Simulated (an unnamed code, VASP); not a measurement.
Lu: VASP beside the unnamed code

```
Lu
1.0
     0.00000    3.80813    3.80813
     3.80813    0.00000    3.80813
     3.80813    3.80813    0.00000
Lu
2
Cartesian
  0.9520 0.9520 0.9520
  6.6642 6.6642 6.6642
```

Alike in both runs: functional BLYP; k mesh 8 × 8 × 8; occupations fermi-dirac, width 0.1 eV; no spin polarisation.

The unnamed code relaxed the structure, and its values are those at the end. VASP's run is a single point on that final structure, the one shown.

|  | VASP | unnamed code |
| --- | --- | --- |
| version | VASP 6.6.1 | unnamed code |
| potentials or method | VASP PAW PBE potentials, release 64 (Lu) | plane waves (420 eV) with PAW, scalar-relativistic |
| plane-wave cutoff (eV) | 520 | 420 |
| valence electrons in the cell | 50 | 50 |

|  | VASP | unnamed code | unnamed code less VASP |
| --- | --- | --- | --- |
| pressure (GPa) | 0.0 | 0.0 | -0.03 |

VASP's potentials were made for PBE, not for BLYP. The functional is the same, so the differences come from potentials, cutoffs and numerics.

Neither program's run includes spin-orbit coupling.

How long it took:

- unnamed code: 13 s of wall time on 2 threads of an Intel Xeon 6975P-C (Granite Rapids).

Each run was timed once on a shared host, so it is rough. The unnamed code's time covers its whole relaxation, of 7 steps. The unnamed code was a development build. These times show the scale of the cost.
